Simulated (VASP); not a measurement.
# InAs (P6_222) in VASP: notebook

Runs on InAs. Level: PBE. Tasks: relaxation of cell and atoms, single point.

Program: VASP 6.6.1. These are calculated values, not measurements. Logs are shortened: lines on timing, memory, paths and dates and some standing lists are left out, and cuts for length are marked.

## 1. The cell of the first run

The structure is hexagonal, space group P6_222 (No. 180). The conventional cell has a = 4.171 Å, b = 4.171 Å, c = 9.134 Å, α = 90.00°, β = 90.00°, γ = 120.00°. Within 3.4 Å of In (site symmetry 222) lie 4 As at 2.58 Å. Within 3.4 Å of As (site symmetry 222) lie 4 In at 2.58 Å.

The cell was generated, and may not be a known phase.

## 2. Relaxation of cell and atoms, PBE

INCAR

```
PREC = Accurate ; ENCUT = 600
EDIFF = 1E-6 ; ISMEAR = 0
SIGMA = 0.1 ; LREAL = F
LASPH = T ; NELM = 60
ALGO = Normal ; ISIF = 3
LWAVE = F ; LCHARG = F
GGA = PE ; IBRION = 2
NSW = 90 ; EDIFFG = -0.04
```

KPOINTS

```
regular mesh
0
Gamma
  6 6 2
```

POSCAR

```
InAs
1.0
    4.1708742900      0.0000000000      0.0000000000
   -2.0854371400      3.6120830900      0.0000000000
    0.0000000000      0.0000000000      9.1343490900
In As
3 3
Direct
    0.0000000000      0.5000000000      0.1666666700
    0.5000000000      0.5000000000      0.8333333300
    0.5000000000      0.0000000000      0.5000000000
    0.5000000000      0.5000000000      0.3333333300
    0.5000000000      0.0000000000      0.0000000000
    0.0000000000      0.5000000000      0.6666666700
```

Potentials or basis: VASP PAW PBE potentials, release 64 (In_d, As).

On the command line:

```console
$ cat potpaw_PBE.64/In_d/POTCAR potpaw_PBE.64/As/POTCAR > POTCAR
$ mpirun -np 1 vasp_std > vasp.out
```

OUTCAR:

```text
PREC = Accurate
   ENCUT = 600
   EDIFF = 1E-6
   ISMEAR = 0
   LREAL = F
   LASPH = T
   NELM = 60
   ISIF = 3
   GGA = PE
   IBRION = 2
   NSW = 90
   EDIFFG = -0.04

 ion  position               nearest neighbor table
   1  0.000  0.500  0.167-   4 2.58   4 2.58   5 2.58   5 2.58   3 3.69   3 3.69   2 3.69   2 3.69

   2  0.500  0.500  0.833-   6 2.58   6 2.58   5 2.58   5 2.58   3 3.69   3 3.69   1 3.69   1 3.69

   3  0.500  0.000  0.500-   4 2.58   4 2.58   6 2.58   6 2.58   2 3.69   2 3.69   1 3.69   1 3.69

   4  0.500  0.500  0.333-   1 2.58   1 2.58   3 2.58   3 2.58
   5  0.500  0.000  0.000-   2 2.58   2 2.58   1 2.58   1 2.58
   6  0.000  0.500  0.667-   2 2.58   2 2.58   3 2.58   3 2.58

  LATTYP: Found a hexagonal cell.
 ALAT       =     4.1708742900
 C/A-ratio  =     2.1900322222

  Lattice vectors:

 A1 = (   4.1708742900,   0.0000000000,   0.0000000000)
 A2 = (  -2.0854371400,   3.6120830900,   0.0000000000)
 A3 = (   0.0000000000,   0.0000000000,   9.1343490900)

Analysis of symmetry for initial positions (statically):
=====================================================================
 Subroutine PRICEL returns:
 Original cell was already a primitive cell.

 Routine SETGRP: Setting up the symmetry group for a
 hexagonal supercell.

 Subroutine GETGRP returns: Found 12 space group operations
 (whereof  4 operations were pure point group operations)
 out of a pool of 24 trial point group operations.

The static configuration has the point symmetry D_2 .
 The point group associated with its full space group is D_6 .

Analysis of symmetry for dynamics (positions and initial velocities):
=====================================================================
 Subroutine PRICEL returns:
 Original cell was already a primitive cell.

 Routine SETGRP: Setting up the symmetry group for a
 hexagonal supercell.

 Subroutine GETGRP returns: Found 12 space group operations
 (whereof  4 operations were pure point group operations)
 out of a pool of 24 trial point group operations.

The dynamic configuration has the point symmetry D_2 .
 The point group associated with its full space group is D_6 .

 Subroutine INISYM returns: Found 12 space group operations
 (whereof  4 operations are pure point group operations),
 and found     1 'primitive' translations

----------------------------------------------------------------------------------------

                                     Primitive cell

  volume of cell :     137.6139

  direct lattice vectors                    reciprocal lattice vectors
     4.170874290  0.000000000  0.000000000     0.239757885  0.138424279  0.000000000
    -2.085437140  3.612083090  0.000000000     0.000000000  0.276848559  0.000000000
     0.000000000  0.000000000  9.134349090     0.000000000  0.000000000  0.109476876

  length of vectors
     4.170874290  4.170874287  9.134349090     0.276848559  0.276848559  0.109476876

  position of ions in fractional coordinates (direct lattice)
     0.000000000  0.500000000  0.166666670
     0.500000000  0.500000000  0.833333330
     0.500000000  0.000000000  0.500000000
     0.500000000  0.500000000  0.333333330
     0.500000000  0.000000000  0.000000000
     0.000000000  0.500000000  0.666666670

  ion indices of the primitive-cell ions
   primitive index   ion index
                 1           1
                 2           2
                 3           3
                 4           4
                 5           5
                 6           6

----------------------------------------------------------------------------------------

 KPOINTS: regular mesh

Automatic generation of k-mesh.
 Grid dimensions read from file:
 generate k-points for:    6    6    2

 Generating k-lattice:

  Cartesian coordinates                     Fractional coordinates (reciprocal lattice)
     0.039959648  0.023070713  0.000000000     0.166666667  0.000000000  0.000000000
     0.000000000  0.046141427  0.000000000     0.000000000  0.166666667  0.000000000
     0.000000000  0.000000000  0.054738438     0.000000000  0.000000000  0.500000000

  Length of vectors
     0.046141427  0.046141427  0.054738438

  Shift w.r.t. Gamma in fractional coordinates (k-lattice)
     0.000000000  0.000000000  0.000000000

 Subroutine IBZKPT returns following result:
 ===========================================

 Found     14 irreducible k-points:

 Following reciprocal coordinates:
            Coordinates               Weight
  0.000000  0.000000  0.000000      1.000000
  0.166667  0.000000  0.000000      6.000000
  0.333333  0.000000  0.000000      6.000000
  0.500000  0.000000  0.000000      3.000000
  0.166667  0.166667  0.000000      6.000000
  0.333333  0.166667  0.000000     12.000000
  0.333333  0.333333  0.000000      2.000000
  0.000000  0.000000  0.500000      1.000000
  0.166667  0.000000  0.500000      6.000000
  0.333333  0.000000  0.500000      6.000000
  0.500000  0.000000  0.500000      3.000000
  0.166667  0.166667  0.500000      6.000000
  0.333333  0.166667  0.500000     12.000000
  0.333333  0.333333  0.500000      2.000000
   k-points           NKPTS =     14   k-points in BZ     NKDIM =     14   number of bands    NBANDS=     32
   number of dos      NEDOS =    301   number of ions     NIONS =      6
   total plane-waves  NPLWV = 103680
   dimension x,y,z NGX =    36 NGY =   36 NGZ =   80
   dimension x,y,z NGXF=    72 NGYF=   72 NGZF=  160
   ions per type =               3   3
   NGX,Y,Z   is equivalent  to a cutoff of  14.35, 14.35, 14.56 a.u.
   NGXF,Y,Z  is equivalent  to a cutoff of  28.70, 28.70, 29.12 a.u.
 SYSTEM =  unknown system
   PREC   = accura    normal or accurate (medium, high low for compatibility)
   ISTART =      0    job   : 0-new  1-cont  2-samecut
   ICHARG =      2    charge: 1-file 2-atom 10-const
   ISPIN  =      1    spin polarized calculation?
   LNONCOLLINEAR =      F non collinear calculations
   LSORBIT =      F    spin-orbit coupling
   LASPH  =      T    aspherical Exc in radial PAW
   ENCUT  =  600.0 eV  44.10 Ry    6.64 a.u.   8.33  8.33 18.24*2*pi/ulx,y,z
   NELM   =     60;   NELMIN=  2; NELMDL= -5     # of ELM steps
   EDIFF  = 0.1E-05   stopping-criterion for ELM
   LREAL  =      F    real-space projection
   EDIFFG = -.4E-01   stopping-criterion for IOM
   NSW    =     90    number of steps for IOM
   IBRION =      2    ionic relax: 0-MD 1-quasi-New 2-CG
   NFREE  =      1    steps in history (QN), initial steepest desc. (CG)
   ISIF   =      3    stress and relaxation
   ISYM   =      2    0-nonsym 1-usesym 2-fastsym
   POTIM  = 0.5000    time-step for ionic-motion
   TEBEG  =    0.0;   TEEND  =   0.0 temperature during run
   PSTRESS=    0.0 pullay stress
   NELECT =      54.0000    total number of electrons
   NUPDOWN=      -1.0000    fix difference up-down
   EMIN   =  10.00;   EMAX   =-10.00  energy-range for DOS
   EFERMI =   0.00;   METHOD = LEGACY
   ISMEAR =     0;   SIGMA  =   0.10  broadening in eV -4-tet -1-fermi 0-gaus
   EFERMI_NEDOS =   21; number of points for ismear=-14 and -15
   IALGO  =     38    algorithm
   IMIX   =      4    mixing-type and parameters
     AMIX     =   0.40;   BMIX     =  1.00
     AMIX_MAG =   1.60;   BMIX_MAG =  1.00
  volume/ion in A,a.u.               =      22.94       154.78
  Fermi-wavevector in a.u.,A,eV,Ry     =   1.198538  2.264909 19.544690  1.436494
  Thomas-Fermi vector in A             =   2.334425
   LORBIT       =      0    0 simple, 1 ext, 2 COOP (PROOUT), +10 PAW based schemes
   GGA     = PE    functional components
   LHFCALC =     F    Hartree Fock is set to
   AEXX    =    0.0000 exact exchange contribution
   IVDW    =     0    specifies the selected vdW correction
   LEPSILON=     F    determine dielectric tensor
   LRPA    =     F    only Hartree local field effects (RPA)
 conjugate gradient relaxation of ions
 non-spin polarized calculation
 Gauss-broadening in eV      SIGMA  =   0.10
  energy-cutoff  :      600.00
  volume of cell :      137.61
 maximum number of plane-waves:      4632
 NGX is ok and might be reduce to    36

--------------------------------------- Ionic step        1  -------------------------------------------

 number of electron      54.0000002 magnetization

 Free energy of the ion-electron system (eV)
  ---------------------------------------------------
  ext. energy  EPLUGINS =         0.00000000
  ---------------------------------------------------
  free energy    TOTEN  =       -21.56185108 eV

  energy without entropy =      -21.56176633  energy(sigma->0) =      -21.56180870

 E-fermi :   6.6740     XC(G=0): -10.1441

 val. band max:        6.4555882239   @ k =   0.1667   0.0000   0.0000
 cond. band min:       6.8476927891   @ k =   0.0000   0.0000   0.0000
 fundamental gap:      0.3921045651
 Fermi energy:         6.6739985977

 k-point     1 :       0.0000    0.0000    0.0000
  band No.  band energies     occupation
      1      -8.2781      2.00000
      2      -8.2781      2.00000
      3      -8.2743      2.00000
      4      -8.2743      2.00000
      5      -8.2255      2.00000
      6      -8.1565      2.00000
[... 1118 lines left out ...]
 POSITION                                       TOTAL-FORCE (eV/Angst)
 -----------------------------------------------------------------------------------
     -1.09350      1.89400      1.60658         0.000000      0.000000     -0.000000
      1.09350      1.89400      8.03288         0.000000     -0.000000     -0.000000
      2.18700      0.00000      4.81973         0.000000     -0.000000      0.000000
      1.09350      1.89400      3.21315         0.000000      0.000000      0.000000
      0.00000      3.78799      9.63945        -0.000000     -0.000000      0.000000
     -1.09350      1.89400      6.42630         0.000000      0.000000      0.000000
 -----------------------------------------------------------------------------------
    total drift:                                0.000000      0.000000      0.000026

  FREE ENERGIE OF THE ION-ELECTRON SYSTEM (eV)
  ---------------------------------------------------
  free  energy   TOTEN  =       -22.2190085949 eV

  energy  without entropy=      -22.2182568197  energy(sigma->0) =      -22.21863271

--------------------------------------- Ionic step        5  -------------------------------------------

 number of electron      53.9999998 magnetization

 Free energy of the ion-electron system (eV)
  ---------------------------------------------------
  ext. energy  EPLUGINS =         0.00000000
  ---------------------------------------------------
  free energy    TOTEN  =       -22.21973887 eV

  energy without entropy =      -22.21893290  energy(sigma->0) =      -22.21933588

 E-fermi :   5.0264     XC(G=0):  -9.4798

 val. band max:        4.8705293554   @ k =   0.1667   0.0000   0.0000
 cond. band min:       5.1343488917   @ k =   0.0000   0.0000   0.0000
 fundamental gap:      0.2638195363
 Fermi energy:         5.0263971014

 k-point     1 :       0.0000    0.0000    0.0000
  band No.  band energies     occupation
      1      -9.5672      2.00000
      2      -9.5672      2.00000
      3      -9.5640      2.00000
      4      -9.5640      2.00000
      5      -9.5349      2.00000
      6      -9.5027      2.00000
[... 501 lines left out ...]
 POSITION                                       TOTAL-FORCE (eV/Angst)
 -----------------------------------------------------------------------------------
     -1.09144      1.89042      1.60804         0.000000      0.000000     -0.000000
      1.09144      1.89042      8.04021         0.000000      0.000000     -0.000000
      2.18287      0.00000      4.82413         0.000000      0.000000      0.000000
      1.09144      1.89042      3.21608        -0.000000     -0.000000      0.000000
      2.18287      0.00000     -0.00000        -0.000000     -0.000000      0.000000
     -1.09144      1.89042      6.43217        -0.000000      0.000000      0.000000
 -----------------------------------------------------------------------------------
    total drift:                                0.000000      0.000000      0.000026

  FREE ENERGIE OF THE ION-ELECTRON SYSTEM (eV)
  ---------------------------------------------------
  free  energy   TOTEN  =       -22.2197388735 eV

  energy  without entropy=      -22.2189328965  energy(sigma->0) =      -22.21933588

 reached required accuracy - stopping structural energy minimisation
```

It took 4.8 min on 1 thread of Intel Xeon Platinum 8488C (Sapphire Rapids), shared host; peak memory 0.34 GiB.

Results:

- Free energy: -22.2197 eV
- Relaxed volume: 26.54 Å³/atom
- Relaxed cell: a = 4.366 Å, b = 4.366 Å, c = 9.648 Å, α = 90.00°, β = 90.00°, γ = 120.00°
- Space group after relaxing (to 0.1 Å): P6_222 (No. 180)
- Energy gained by relaxing: 109.6 meV/atom
- Ionic steps: 5
- Pressure after relaxing: 0.0 GPa
- Band gap on the k mesh: 0.26 eV (least direct gap 0.45 eV)

Stress tensor (GPa, compression positive):
```
-0.07  0.00  0.00
 0.00 -0.07  0.00
 0.00  0.00  0.18
```

Step by step:
```tsv
step	energy change (eV)	largest force (eV/Å)	pressure (GPa)	volume (Å³)
1	0.0000	0.0000	11.12	137.61
2	-0.5181	0.0000	-3.32	171.80
3	-0.6573	0.0000	0.02	159.26
4	-0.6572	0.0000	-0.13	159.71
5	-0.6579	0.0000	0.02	159.26
```

Final structure:
```yaml
crystal:
  lattice:
    - [4.36575, 0.00000, 0.00000]
    - [-2.18287, 3.78085, 0.00000]
    - [0.00000, 0.00000, 9.64825]
  atoms:
    - { symbol: In, position: [0.00000, 0.50000, 0.16667] }
    - { symbol: In, position: [0.50000, 0.50000, 0.83333] }
    - { symbol: In, position: [0.50000, 0.00000, 0.50000] }
    - { symbol: As, position: [0.50000, 0.50000, 0.33333] }
    - { symbol: As, position: [0.50000, 0.00000, 0.00000] }
    - { symbol: As, position: [0.00000, 0.50000, 0.66667] }
```

Caveat: the volume moved by over 15 % at a fixed basis, so the end points are rough; semilocal functionals underestimate gaps, and a narrow one can read as zero; spin-orbit coupling is left out, which moves the levels of the heavy elements. A k mesh can miss the band edges.

(Part 1 of 2 ends here.)
